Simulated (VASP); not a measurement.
# GeCl5 (P2/m) in VASP: single point with PBE

Aim: the single point of GeCl5 with PBE.

All numbers are computed with VASP 6.6.1; they aren't measurements. Logs are shortened: lines on timing, memory, paths and dates and some standing lists are left out, and cuts for length are marked.

## Step 1: The cell of the first run

Symmetry: P2/m, No. 10, monoclinic system. The conventional cell has a = 4.560 Å, b = 7.467 Å, c = 5.354 Å, α = 90.00°, β = 90.48°, γ = 90.00°. Ge (site symmetry 2/m) has 8 Cl at 2.64 to 3.42 Å within 3.5 Å. Within 3.7 Å of Cl (site symmetry 2/m) lie 4 Cl at 2.79 Å. Cl (site symmetry 2) has 7 Cl at 2.79 to 3.40 Å and 2 Ge at 3.42 Å within 3.7 Å. Within 3.5 Å of Cl (site symmetry m) lie 2 Ge at 2.64 to 2.66 Å and 6 Cl at 2.66 to 3.40 Å.

The cell was generated, and may not be a known phase.

## Step 2: Single point, PBE

File INCAR:

```
  ALGO = Normal
  EDIFF = 1E-6
  ENCUT = 500
  GGA = PE
  GGA_COMPAT = F
  ISIF = 2
  ISMEAR = 0
  LASPH = T
  LCHARG = F
  LREAL = F
  LWAVE = F
  NBANDS = 34
  NELM = 120
  PREC = Accurate
  SIGMA = 0.2
```

File KPOINTS:

```
k-points
0
Gamma
  3 3 3
```

File POSCAR:

```
GeCl5
1.0
    7.0018871311      0.0000000000     -0.1362060206
    0.0000000000      7.4673404749      0.0000000000
   -2.8711682577      0.0000000000      3.5424169257
Ge Cl
1 5
Direct
    0.5000000000      0.5000000000      0.5000000000
    0.0000000000      0.0000000000      0.5000000000
    0.0000000000      0.2146922279      0.0000000000
    0.0000000000      0.7853077721      0.0000000000
    0.7519117597      0.5000000000      0.2511349473
    0.2480882403      0.5000000000      0.7488650527
```

Potentials or basis: VASP PAW PBE potentials, release 64 (Ge_d, Cl).

The run is started by

```sh
> cat potpaw_PBE.64/Ge_d/POTCAR potpaw_PBE.64/Cl/POTCAR > POTCAR
> mpirun -np 1 vasp_std > vasp.out
```

OUTCAR:

```text
EDIFF = 1E-6
   ENCUT = 500
   GGA = PE
   ISIF = 2
   ISMEAR = 0
   LASPH = T
   LREAL = F
   NELM = 120
   PREC = Accurate

 ion  position               nearest neighbor table
   1  0.500  0.500  0.500-   5 2.64   6 2.64   5 2.66   6 2.66
   2  0.000  0.000  0.500-
   3  0.000  0.215  0.000-
   4  0.000  0.785  0.000-
   5  0.752  0.500  0.251-   1 2.64   1 2.66   6 2.66
   6  0.248  0.500  0.749-   1 2.64   1 2.66   5 2.66

  LATTYP: Found a simple monoclinic cell.
 ALAT       =     4.5598601776
 B/A-ratio  =     1.6376248797
 C/A-ratio  =     1.1741546144
 COS(beta)  =    -0.0084474189

  Lattice vectors:

 A1 = (  -2.8711682577,   0.0000000000,   3.5424169257)
 A2 = (   0.0000000000,   7.4673404749,   0.0000000000)
 A3 = (  -4.1307188734,   0.0000000000,  -3.4062109051)

Analysis of symmetry for initial positions (statically):
=====================================================================
 Subroutine PRICEL returns:
 Original cell was already a primitive cell.

 Routine SETGRP: Setting up the symmetry group for a
 simple monoclinic supercell.

 Subroutine GETGRP returns: Found  4 space group operations
 (whereof  4 operations were pure point group operations)
 out of a pool of  4 trial point group operations.

The static configuration has the point symmetry C_2h.

Analysis of symmetry for dynamics (positions and initial velocities):
=====================================================================
 Subroutine PRICEL returns:
 Original cell was already a primitive cell.

 Routine SETGRP: Setting up the symmetry group for a
 simple monoclinic supercell.

 Subroutine GETGRP returns: Found  4 space group operations
 (whereof  4 operations were pure point group operations)
 out of a pool of  4 trial point group operations.

The dynamic configuration has the point symmetry C_2h.

 Subroutine INISYM returns: Found  4 space group operations
 (whereof  4 operations are pure point group operations),
 and found     1 'primitive' translations

----------------------------------------------------------------------------------------

                                     Primitive cell

  volume of cell :     182.2967

[... 80 lines left out ...]
   NELM   =    120;   NELMIN=  2; NELMDL= -5     # of ELM steps
   EDIFF  = 0.1E-05   stopping-criterion for ELM
   LREAL  =      F    real-space projection
   EDIFFG = 0.1E-04   stopping-criterion for IOM
   NSW    =      0    number of steps for IOM
   IBRION =     -1    ionic relax: 0-MD 1-quasi-New 2-CG
   NFREE  =      0    steps in history (QN), initial steepest desc. (CG)
   ISIF   =      2    stress and relaxation
   ISYM   =      2    0-nonsym 1-usesym 2-fastsym
   POTIM  = 0.5000    time-step for ionic-motion
   TEBEG  =    0.0;   TEEND  =   0.0 temperature during run
   PSTRESS=    0.0 pullay stress
   NELECT =      49.0000    total number of electrons
   NUPDOWN=      -1.0000    fix difference up-down
   EMIN   =  10.00;   EMAX   =-10.00  energy-range for DOS
   EFERMI =   0.00;   METHOD = LEGACY
   ISMEAR =     0;   SIGMA  =   0.20  broadening in eV -4-tet -1-fermi 0-gaus
   EFERMI_NEDOS =   21; number of points for ismear=-14 and -15
   IALGO  =     38    algorithm
   IMIX   =      4    mixing-type and parameters
     AMIX     =   0.40;   BMIX     =  1.00
     AMIX_MAG =   1.60;   BMIX_MAG =  1.00
  volume/ion in A,a.u.               =      30.38       205.03
  Fermi-wavevector in a.u.,A,eV,Ry     =   1.056527  1.996546 15.187493  1.116249
  Thomas-Fermi vector in A             =   2.191766
   LORBIT       =      0    0 simple, 1 ext, 2 COOP (PROOUT), +10 PAW based schemes
   GGA     = PE    functional components
   LHFCALC =     F    Hartree Fock is set to
   AEXX    =    0.0000 exact exchange contribution
   IVDW    =     0    specifies the selected vdW correction
   LEPSILON=     F    determine dielectric tensor
   LRPA    =     F    only Hartree local field effects (RPA)
 non-spin polarized calculation
 Gauss-broadening in eV      SIGMA  =   0.20
  energy-cutoff  :      500.00
  volume of cell :      182.30
 maximum number of plane-waves:      4635
 NGX is ok and might be reduce to    54

 number of electron      49.0000014 magnetization

 Free energy of the ion-electron system (eV)
  ---------------------------------------------------
  ext. energy  EPLUGINS =         0.00000000
  ---------------------------------------------------
  free energy    TOTEN  =       -12.92968895 eV

  energy without entropy =      -12.79148214  energy(sigma->0) =      -12.86058555

 E-fermi :   0.1137     XC(G=0):  -7.6043

 val. band max:        0.1029081037   @ k =  -0.3333   0.0000   0.3333
 cond. band min:       0.1534242646   @ k =   0.3333   0.0000   0.3333
 fundamental gap:      0.0505161609
 Fermi energy:         0.1136537926

 k-point     1 :       0.0000    0.0000    0.0000
  band No.  band energies     occupation
      1     -25.1733      2.00000
      2     -25.1541      2.00000
      3     -25.1369      2.00000
      4     -25.0882      2.00000
      5     -25.0865      2.00000
      6     -15.6248      2.00000
[... 359 lines left out ...]
     33       9.0237      0.00000
     34       9.3441      0.00000

------------------------ aborting loop because EDIFF is reached ----------------------------------------

  FORCE on cell =-STRESS in cart. coord.  units (eV):
  Direction    XX          YY          ZZ          XY          YZ          ZX
  --------------------------------------------------------------------------------------
  -------------------------------------------------------------------------------------
  Total       -0.0563754     -0.0607308     -0.2278636      0.0000000      0.0000000     -0.0393978
  in kB       -0.4954744     -0.5337537     -2.0026578      0.0000000      0.0000000     -0.3462610
  external PRESSURE =      -1.0106286 kB  Pullay stress =       0.0000000 kB

 VOLUME and BASIS-vectors are now :
 -----------------------------------------------------------------------------
  energy-cutoff  :      500.00
  volume of cell :      182.30
      direct lattice vectors                 reciprocal lattice vectors
     7.001887131  0.000000000 -0.136206021     0.145106487  0.000000000  0.117610420
     0.000000000  7.467340475  0.000000000     0.000000000  0.133916487  0.000000000
    -2.871168258  0.000000000  3.542416926     0.005579348  0.000000000  0.286815264

 POSITION                                       TOTAL-FORCE (eV/Angst)
 -----------------------------------------------------------------------------------
      2.06536      3.73367      1.70311         0.000000     -0.000000      0.000000
     -1.43558      0.00000      1.77121         0.000000     -0.000000      0.000000
      0.00000      1.60318      0.00000         0.000000     -0.018333      0.000000
      0.00000      5.86416      0.00000         0.000000      0.018333      0.000000
      4.54375      3.73367      0.78721        -0.021458     -0.000000     -0.023799
     -0.41303      3.73367      2.61900         0.021458      0.000000      0.023799
 -----------------------------------------------------------------------------------
    total drift:                               -0.000000      0.000000      0.000000

  FREE ENERGIE OF THE ION-ELECTRON SYSTEM (eV)
  ---------------------------------------------------
  free  energy   TOTEN  =       -12.9296889536 eV

  energy  without entropy=      -12.7914821422  energy(sigma->0) =      -12.86058555
```

Wall time 2 min (1 thread of Intel Xeon 8481C, shared host); peak memory 0.31 GiB.

Results:

```yaml
Free_energy: -12.9297 eV
Pressure: -0.1 GPa
Largest_force: 0.032 eV/Å
Band_gap_on_the_k_mesh: zero (an odd number of electrons rules out a gap without spin polarisation)
```

Forces on the atoms (eV/Å):
```
Ge   0.000  0.000  0.000
Cl   0.000  0.000  0.000
Cl   0.000 -0.018  0.000
Cl   0.000  0.018  0.000
Cl  -0.021  0.000 -0.024
Cl   0.021  0.000  0.024
```

Levels at points of the mesh, in eV from the Fermi level:
```csv
k point,band 20,band 21,band 22,band 23,band 24,band 25,band 26,band 27,band 28,band 29
"(0.00, 0.00, 0.00)",-2.07,-1.90,-1.17,-0.96,-0.36,0.25,0.62,1.77,2.33,4.06
```

Caveat: the k points lie up to 0.46 Å⁻¹ apart, too coarse for converged energies and pressures of a metal; an odd number of electrons without spin polarisation forces a metal; a magnetic or distorted state may lie lower.

The gap in the log of VASP goes by the Fermi energy; the results here count the filled bands.